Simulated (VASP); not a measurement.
# Si3N2 (R-3m) in VASP: notebook

Si3N2 is run at these levels: PBE; tasks: single point, relaxation of cell and atoms.

Program: VASP 6.6.1. These are calculated values, not measurements. Logs are shortened: lines on timing, memory, paths and dates and some standing lists are left out, and cuts for length are marked.

**1. The cell of the first run**

It takes space group R-3m (No. 166, trigonal). Conventional cell: a = 2.765 Å, b = 2.765 Å, c = 23.418 Å, α = 90.00°, β = 90.00°, γ = 120.00°. Si (site symmetry 3m) has 3 N at 2.33 Å and 12 Si at 2.77 to 3.16 Å within 3.2 Å. Within 2.5 Å of Si (site symmetry -3m) lie 6 N at 1.90 Å. Within 2.6 Å of N (site symmetry 3m) lie 6 Si at 1.90 to 2.33 Å and 3 N at 2.60 Å.

**2. Single point, PBE**

Contents of INCAR:

```
SYSTEM = Si3N2
ALGO     = Normal         ! electronic algorithm
EDIFF    = 1E-7           ! SCF threshold, eV
ENCUT    = 520            ! plane-wave cutoff, eV
GGA      = PE             ! functional
ISIF     = 2              ! what is computed and relaxed
ISMEAR   = 0              ! smearing method
LASPH    = .TRUE.         ! aspherical terms in the spheres
LCHARG   = .FALSE.        ! write CHGCAR
LREAL    = .FALSE.        ! projectors in reciprocal space
LWAVE    = .FALSE.        ! write WAVECAR
NBANDS   = 19             ! bands
NELM     = 60             ! most SCF steps
PREC     = Accurate       ! precision mode
SIGMA    = 0.1            ! smearing width, eV
```

Contents of KPOINTS:

```
k-points
0
G
  12 12 12
  0 0 0
```

Contents of POSCAR:

```
Si3N2
1.0
    1.3827225915      0.7983152604      7.8060179472
   -1.3827225915      0.7983152604      7.8060179472
    0.0000000000     -1.5966305209      7.8060179472
Si N
3 2
Direct
    0.7831205098      0.7831205098      0.7831205098
    0.2168794902      0.2168794902      0.2168794902
    0.0000000000      0.0000000000      0.0000000000
    0.6229305427      0.6229305427      0.6229305427
    0.3770694573      0.3770694573      0.3770694573
```

Potentials or basis: VASP PAW PBE potentials, release 64 (Si, N).

Launch:

```sh
cat potpaw_PBE.64/Si/POTCAR potpaw_PBE.64/N/POTCAR > POTCAR
mpirun -np 1 vasp_std > vasp.out
```

OUTCAR:

```text
SYSTEM = Si3N2
   EDIFF = 1E-7
   ENCUT = 520
   GGA = PE
   ISIF = 2
   ISMEAR = 0
   LASPH = .TRUE.
   LREAL = .FALSE.
   NELM = 60
   PREC = Accurate

 ion  position               nearest neighbor table
   1  0.783  0.783  0.783-   5 2.33   5 2.33   5 2.33   2 2.84   2 2.84   2 2.84
   2  0.217  0.217  0.217-   4 2.33   4 2.33   4 2.33   1 2.84   1 2.84   1 2.84
   3  0.000  0.000  0.000-   4 1.90   4 1.90   5 1.90   5 1.90   4 1.90   5 1.90
   4  0.623  0.623  0.623-   3 1.90   3 1.90   3 1.90   2 2.33   2 2.33   2 2.33
   5  0.377  0.377  0.377-   3 1.90   3 1.90   3 1.90   1 2.33   1 2.33   1 2.33

  LATTYP: Found a trigonal (rhomboedric) cell.
 ALAT       =     7.9676310916
 COS(alpha) =     0.9397660038

  Lattice vectors:

 A1 = (   1.3827225915,   0.7983152604,   7.8060179472)
 A2 = (  -1.3827225915,   0.7983152604,   7.8060179472)
 A3 = (   0.0000000000,  -1.5966305209,   7.8060179472)

Analysis of symmetry for initial positions (statically):
=====================================================================
 Subroutine PRICEL returns:
 Original cell was already a primitive cell.

 Routine SETGRP: Setting up the symmetry group for a
 trigonal (rhombohedral) supercell.

 Subroutine GETGRP returns: Found 12 space group operations
 (whereof 12 operations were pure point group operations)
 out of a pool of 12 trial point group operations.

The static configuration has the point symmetry D_3d.

Analysis of symmetry for dynamics (positions and initial velocities):
=====================================================================
 Subroutine PRICEL returns:
 Original cell was already a primitive cell.

 Routine SETGRP: Setting up the symmetry group for a
 trigonal (rhombohedral) supercell.

 Subroutine GETGRP returns: Found 12 space group operations
 (whereof 12 operations were pure point group operations)
 out of a pool of 12 trial point group operations.

The dynamic configuration has the point symmetry D_3d.

 Subroutine INISYM returns: Found 12 space group operations
 (whereof 12 operations are pure point group operations),
 and found     1 'primitive' translations

----------------------------------------------------------------------------------------

                                     Primitive cell

  volume of cell :      51.7000
[... 94 lines left out ...]
   NELM   =     60;   NELMIN=  2; NELMDL= -5     # of ELM steps
   EDIFF  = 0.1E-06   stopping-criterion for ELM
   LREAL  =      F    real-space projection
   EDIFFG = 0.1E-05   stopping-criterion for IOM
   NSW    =      0    number of steps for IOM
   IBRION =     -1    ionic relax: 0-MD 1-quasi-New 2-CG
   NFREE  =      0    steps in history (QN), initial steepest desc. (CG)
   ISIF   =      2    stress and relaxation
   ISYM   =      2    0-nonsym 1-usesym 2-fastsym
   POTIM  = 0.5000    time-step for ionic-motion
   TEBEG  =    0.0;   TEEND  =   0.0 temperature during run
   PSTRESS=    0.0 pullay stress
   NELECT =      22.0000    total number of electrons
   NUPDOWN=      -1.0000    fix difference up-down
   EMIN   =  10.00;   EMAX   =-10.00  energy-range for DOS
   EFERMI =   0.00;   METHOD = LEGACY
   ISMEAR =     0;   SIGMA  =   0.10  broadening in eV -4-tet -1-fermi 0-gaus
   EFERMI_NEDOS =   21; number of points for ismear=-14 and -15
   IALGO  =     38    algorithm
   IMIX   =      4    mixing-type and parameters
     AMIX     =   0.40;   BMIX     =  1.00
     AMIX_MAG =   1.60;   BMIX_MAG =  1.00
  volume/ion in A,a.u.               =      10.34        69.78
  Fermi-wavevector in a.u.,A,eV,Ry     =   1.231362  2.326936 20.629855  1.516252
  Thomas-Fermi vector in A             =   2.366174
   LORBIT       =      0    0 simple, 1 ext, 2 COOP (PROOUT), +10 PAW based schemes
   GGA     = PE    functional components
   LHFCALC =     F    Hartree Fock is set to
   AEXX    =    0.0000 exact exchange contribution
   IVDW    =     0    specifies the selected vdW correction
   LEPSILON=     F    determine dielectric tensor
   LRPA    =     F    only Hartree local field effects (RPA)
 non-spin polarized calculation
 Gauss-broadening in eV      SIGMA  =   0.10
  energy-cutoff  :      520.00
  volume of cell :       51.70
 maximum number of plane-waves:      1405
   NGX = 29   NGY = 29   NGZ = 29

 number of electron      21.9999999 magnetization

 Free energy of the ion-electron system (eV)
  ---------------------------------------------------
  ext. energy  EPLUGINS =         0.00000000
  ---------------------------------------------------
  free energy    TOTEN  =       -32.15315610 eV

  energy without entropy =      -32.14800941  energy(sigma->0) =      -32.15058276

 E-fermi :  10.7518     XC(G=0): -11.8717

 val. band max:       10.7391104987   @ k =   0.5000   0.4167   0.1667
 cond. band min:      10.7628331059   @ k =   0.5000   0.0833   0.0000
 fundamental gap:      0.0237226071
 Fermi energy:        10.7517522789

 k-point     1 :       0.0000    0.0000    0.0000
  band No.  band energies     occupation
      1      -9.5935      2.00000
      2      -6.4121      2.00000
      3      -2.5625      2.00000
      4       1.3950      2.00000
      5       2.7279      2.00000
      6       8.1292      2.00000
[... 505 lines left out ...]
      6       3.7627      2.00000
[... 11 lines left out ...]
     18      19.2407      0.00000
     19      20.0786      0.00000

 [... further k-points ...]

------------------------ aborting loop because EDIFF is reached ----------------------------------------

  FORCE on cell =-STRESS in cart. coord.  units (eV):
  Direction    XX          YY          ZZ          XY          YZ          ZX
  --------------------------------------------------------------------------------------
  -------------------------------------------------------------------------------------
  Total        0.0564831      0.0564831      0.0188665      0.0000000     -0.0000000      0.0000000
  in kB        1.7504058      1.7504058      0.5846716      0.0000000     -0.0000000      0.0000000
  external PRESSURE =       1.3618277 kB  Pullay stress =       0.0000000 kB

 VOLUME and BASIS-vectors are now :
 -----------------------------------------------------------------------------
  energy-cutoff  :      520.00
  volume of cell :       51.70
      direct lattice vectors                 reciprocal lattice vectors
     1.382722592  0.798315260  7.806017947     0.361605432  0.208772993  0.042702097
    -1.382722592  0.798315260  7.806017947    -0.361605432  0.208772993  0.042702097
     0.000000000 -1.596630521  7.806017947     0.000000000 -0.417545987  0.042702097

 POSITION                                       TOTAL-FORCE (eV/Angst)
 -----------------------------------------------------------------------------------
      0.00000     -0.00000     18.33916         0.000000     -0.000000      0.001461
      0.00000     -0.00000      5.07890         0.000000      0.000000     -0.001461
      0.00000      0.00000      0.00000         0.000000     -0.000000      0.000000
      0.00000     -0.00000     14.58782         0.000000     -0.000000      0.001550
      0.00000     -0.00000      8.83023         0.000000      0.000000     -0.001550
 -----------------------------------------------------------------------------------
    total drift:                               -0.000000     -0.000000      0.000000

  FREE ENERGIE OF THE ION-ELECTRON SYSTEM (eV)
  ---------------------------------------------------
  free  energy   TOTEN  =       -32.1531561009 eV

  energy  without entropy=      -32.1480094108  energy(sigma->0) =      -32.15058276
```

stdout:

```text
POSCAR found type information on POSCAR SiN
 POSCAR found :  2 types and       5 ions
 scaLAPACK will be used
 LDA part: xc-table for (Slater+PW92), standard interpolation
 POSCAR, INCAR and KPOINTS ok, starting setup
 FFT: planning ... GRIDC
 FFT: planning ... GRID_SOFT
 FFT: planning ... GRID
 WAVECAR not read
 entering main loop
```

Wall time 21 min (1 thread of Intel Xeon Platinum 8259CL at 2.50GHz (Skylake/Cascade Lake), shared host); peak memory 0.53 GiB.

Results:

| Item | Value |
| --- | --- |
| Free energy | -32.1532 eV |
| Pressure | 0.1 GPa |
| Band gap on the k mesh | zero (bands 11 and 12 overlap by 4.45 eV) |

Stress tensor (GPa, compression positive):
```
0.18 0.00 0.00
0.00 0.18 0.00
0.00 0.00 0.06
```

Levels at points of the mesh, in eV from the Fermi level:
```tsv
k point	band 8	band 9	band 10	band 11	band 12	band 13	band 14	band 15
(0.00, 0.00, 0.00)	-1.82	-1.82	-1.37	1.12	5.16	6.58	8.15	8.15
(0.50, 0.00, 0.00)	-4.89	-3.93	-2.79	-2.13	-0.12	1.17	4.01	4.32
(0.50, 0.50, 0.00)	-4.89	-3.92	-2.78	-2.26	-0.45	2.51	2.92	4.04
(0.50, 0.50, 0.50)	-2.62	-1.82	-1.82	3.04	4.69	5.57	7.82	7.82
```

**3. Single point, PBE**

Contents of INCAR:

```
SYSTEM = Si3N2
PREC = Accurate ; ENCUT = 520
EDIFF = 1E-6 ; ISMEAR = 0
SIGMA = 0.1 ; LREAL = .False.
LASPH = .True. ; NELM = 80
ALGO = Normal ; ISIF = 2
LWAVE = .False. ; LCHARG = .True.
GGA = PE ; LELF = .True.
LVHAR = .True. ; NBANDS = 19
```

Contents of KPOINTS:

```
regular mesh
0
Gamma
  12 12 12
  0 0 0
```

Contents of POSCAR:

```
Si3N2
1.0
    1.3831958761      0.7985885114      7.8066829653
   -1.3831958761      0.7985885114      7.8066829653
    0.0000000000     -1.5971770228      7.8066829653
Si N
3 2
Direct
    0.7831182533      0.7831182533      0.7831182533
    0.2168817467      0.2168817467      0.2168817467
    0.0000000000      0.0000000000      0.0000000000
    0.6229412776      0.6229412776      0.6229412776
    0.3770587224      0.3770587224      0.3770587224
```

Potentials or basis: VASP PAW PBE potentials, release 64 (Si, N).

Launch:

```sh
cat potpaw_PBE.64/Si/POTCAR potpaw_PBE.64/N/POTCAR > POTCAR
mpirun -np 1 vasp_std > vasp.out
```

Run time: 18 min. Hardware: 1 thread of Intel Xeon Platinum 8259CL at 2.50GHz (Skylake/Cascade Lake), shared host; peak memory 0.53 GiB.

It converged, with:

- Free energy: -32.1532 eV
- Pressure: 0.0 GPa
- Band gap on the k mesh: zero (bands 11 and 12 overlap by 4.44 eV)

Levels at points of the mesh, in eV from the Fermi level:
```
           k point  band 9  band 10  band 11  band 12  band 13  band 14
(0.00, 0.00, 0.00)   -1.82    -1.37     1.12     5.15     6.57     8.15
(0.50, 0.00, 0.00)   -3.92    -2.79    -2.13    -0.12     1.17     4.01
(0.50, 0.50, 0.00)   -3.92    -2.78    -2.26    -0.45     2.50     2.92
(0.50, 0.50, 0.50)   -1.82    -1.82     3.04     4.68     5.56     7.81
```

**4. Relaxation of cell and atoms, PBE**

Contents of INCAR:

```
SYSTEM = Si3N2
PREC     = Accurate       ! precision mode
ENCUT    = 600            ! plane-wave cutoff, eV
EDIFF    = 1E-6           ! SCF threshold, eV
ISMEAR   = 0              ! smearing method
SIGMA    = 0.1            ! smearing width, eV
LREAL    = .False.        ! projectors in reciprocal space
LASPH    = .True.         ! aspherical terms in the spheres
NELM     = 80             ! most SCF steps
ALGO     = Normal         ! electronic algorithm
ISIF     = 3              ! what is computed and relaxed
LWAVE    = .False.        ! write WAVECAR
LCHARG   = .False.        ! write CHGCAR
GGA      = PE             ! functional
IBRION   = 2              ! ionic algorithm
NSW      = 80             ! ionic steps
EDIFFG   = -0.01          ! ionic threshold
```

Contents of KPOINTS:

```
Automatic mesh
0
Gamma
  12 12 12
  0 0 0
```

Contents of POSCAR:

```
Si3N2
1.0
    1.3827225915      0.7983152604      7.8060179472
   -1.3827225915      0.7983152604      7.8060179472
    0.0000000000     -1.5966305209      7.8060179472
Si N
3 2
Direct
    0.7831205098      0.7831205098      0.7831205098
    0.2168794902      0.2168794902      0.2168794902
    0.0000000000      0.0000000000      0.0000000000
    0.6229305427      0.6229305427      0.6229305427
    0.3770694573      0.3770694573      0.3770694573
```

Potentials or basis: VASP PAW PBE potentials, release 64 (Si, N).

Launch:

```sh
cat potpaw_PBE.64/Si/POTCAR potpaw_PBE.64/N/POTCAR > POTCAR
mpirun -np 1 vasp_std > vasp.out
```

OUTCAR:

```text
SYSTEM = Si3N2
   PREC = Accurate
   ENCUT = 600
   EDIFF = 1E-6
   ISMEAR = 0
   LREAL = .False.
   LASPH = .True.
   NELM = 80
   ISIF = 3
   GGA = PE
   IBRION = 2
   NSW = 80
   EDIFFG = -0.01

 ion  position               nearest neighbor table
   1  0.783  0.783  0.783-   5 2.33   5 2.33   5 2.33   2 2.84   2 2.84   2 2.84
   2  0.217  0.217  0.217-   4 2.33   4 2.33   4 2.33   1 2.84   1 2.84   1 2.84
   3  0.000  0.000  0.000-   4 1.90   4 1.90   5 1.90   5 1.90   4 1.90   5 1.90
   4  0.623  0.623  0.623-   3 1.90   3 1.90   3 1.90   2 2.33   2 2.33   2 2.33
   5  0.377  0.377  0.377-   3 1.90   3 1.90   3 1.90   1 2.33   1 2.33   1 2.33

  LATTYP: Found a trigonal (rhomboedric) cell.
 ALAT       =     7.9676310916
 COS(alpha) =     0.9397660038

  Lattice vectors:

 A1 = (   1.3827225915,   0.7983152604,   7.8060179472)
 A2 = (  -1.3827225915,   0.7983152604,   7.8060179472)
 A3 = (   0.0000000000,  -1.5966305209,   7.8060179472)

Analysis of symmetry for initial positions (statically):
[... 198 lines left out ...]
     10       9.3799      2.00000
     11      11.8691      0.00000
     12      15.9097      0.00000
     13      17.3272      0.00000
     14      18.9059      0.00000
[... 401 lines left out ...]
      2      -4.6831      2.00000
      3       0.4358      2.00000
      4       1.8534      2.00000
      5       3.5100      2.00000
      6       3.7625      2.00000
      7       4.4573      2.00000
      8       5.7369      2.00000
      9       6.2922      2.00000
     10       7.6297      2.00000
     11       8.9050      2.00000
     12      10.5477      1.99611
     13      11.1370      0.00000
     14      12.6699      0.00000
     15      13.8737      0.00000

 [... further k-points ...]

------------------------ aborting loop because EDIFF is reached ----------------------------------------

  FORCE on cell =-STRESS in cart. coord.  units (eV):
  Direction    XX          YY          ZZ          XY          YZ          ZX
  --------------------------------------------------------------------------------------
  -------------------------------------------------------------------------------------
  Total        0.0302939      0.0302939     -0.0081450      0.0000000      0.0000000      0.0000000
  in kB        0.9388045      0.9388045     -0.2524123      0.0000000      0.0000000      0.0000000
  external PRESSURE =       0.5417322 kB  Pullay stress =       0.0000000 kB

 VOLUME and BASIS-vectors are now :
 -----------------------------------------------------------------------------
  energy-cutoff  :      600.00
  volume of cell :       51.70
      direct lattice vectors                 reciprocal lattice vectors
     1.382722592  0.798315260  7.806017947     0.361605432  0.208772993  0.042702097
    -1.382722592  0.798315260  7.806017947    -0.361605432  0.208772993  0.042702097
     0.000000000 -1.596630521  7.806017947     0.000000000 -0.417545987  0.042702097

 POSITION                                       TOTAL-FORCE (eV/Angst)
 -----------------------------------------------------------------------------------
      0.00000     -0.00000     18.33916         0.000000     -0.000000      0.001263
      0.00000     -0.00000      5.07890         0.000000      0.000000     -0.001263
      0.00000      0.00000      0.00000         0.000000     -0.000000      0.000000
      0.00000     -0.00000     14.58782         0.000000     -0.000000      0.001235
      0.00000     -0.00000      8.83023         0.000000      0.000000     -0.001235
 -----------------------------------------------------------------------------------
    total drift:                                0.000000      0.000000      0.000000

  FREE ENERGIE OF THE ION-ELECTRON SYSTEM (eV)
  ---------------------------------------------------
  free  energy   TOTEN  =       -32.1565009406 eV

  energy  without entropy=      -32.1513543809  energy(sigma->0) =      -32.15392766

 reached required accuracy - stopping structural energy minimisation
```

OSZICAR:

```text
N       E                     dE             d eps       ncg     rms          rms(c)
DAV:   1     0.805885328476E+02    0.80589E+02   -0.11650E+04  5678   0.147E+03
DAV:   2    -0.295696723123E+02   -0.11016E+03   -0.10698E+03  7679   0.255E+02
DAV:   3    -0.353355248498E+02   -0.57659E+01   -0.57122E+01  7574   0.674E+01
DAV:   4    -0.353845057129E+02   -0.48981E-01   -0.48900E-01  7252   0.652E+00
DAV:   5    -0.353850104142E+02   -0.50470E-03   -0.50466E-03  7707   0.615E-01    0.125E+01
DAV:   6    -0.321334840436E+02    0.32515E+01   -0.15752E+01  7455   0.316E+01    0.553E+00
DAV:   7    -0.321662392811E+02   -0.32755E-01   -0.14272E+00  6440   0.901E+00    0.297E+00
DAV:   8    -0.321589315705E+02    0.73077E-02   -0.12000E-01  7511   0.254E+00    0.970E-01
DAV:   9    -0.321564685841E+02    0.24630E-02   -0.23051E-02  7638   0.116E+00    0.213E-01
DAV:  10    -0.321564563950E+02    0.12189E-04   -0.36362E-03  7252   0.514E-01    0.944E-02
DAV:  11    -0.321564920157E+02   -0.35621E-04   -0.32348E-04  7175   0.168E-01    0.453E-02
DAV:  12    -0.321565027507E+02   -0.10735E-04   -0.43953E-05  7672   0.595E-02    0.801E-03
DAV:  13    -0.321565009944E+02    0.17563E-05   -0.91858E-06  7434   0.243E-02    0.392E-03
DAV:  14    -0.321565009406E+02    0.53859E-07   -0.79705E-07  3885   0.751E-03
   1 F= -.32156501E+02 E0= -.32153928E+02  d E =-.321565E+02
```

CONTCAR:

```text
Si3N2
   1.00000000000000
     1.3827225915000001    0.7983152604000000    7.8060179472000000
    -1.3827225915000001    0.7983152604000000    7.8060179472000000
     0.0000000000000000   -1.5966305209000000    7.8060179472000000
  Si              N
     3     2
Direct
     0.7831205097999998    0.7831205097999998    0.7831205097999998
     0.2168794902000002    0.2168794902000002    0.2168794902000002
     0.0000000000000000    0.0000000000000000    0.0000000000000000
     0.6229305426999971    0.6229305426999971    0.6229305426999971
     0.3770694573000029    0.3770694573000029    0.3770694573000029

  0.00000000E+00  0.00000000E+00  0.00000000E+00
  0.00000000E+00  0.00000000E+00  0.00000000E+00
  0.00000000E+00  0.00000000E+00  0.00000000E+00
  0.00000000E+00  0.00000000E+00  0.00000000E+00
  0.00000000E+00  0.00000000E+00  0.00000000E+00
```

It took 21 min on 1 thread of Intel Xeon Platinum 8259CL at 2.50GHz (Skylake/Cascade Lake), shared host; peak memory 0.64 GiB.

Results:

- Free energy: -32.1565 eV
- Pressure after relaxing: 0.1 GPa
- Band gap on the k mesh: zero (bands 11 and 12 overlap by 4.45 eV)

Final structure:
```
Si N
1.0
     1.38272    0.79832    7.80602
    -1.38272    0.79832    7.80602
     0.00000   -1.59663    7.80602
Si N
3 2
Direct
  0.78312 0.78312 0.78312
  0.21688 0.21688 0.21688
  0.00000 0.00000 0.00000
  0.62293 0.62293 0.62293
  0.37707 0.37707 0.37707
```

The gap in the log of VASP goes by the Fermi energy; the results here count the filled bands.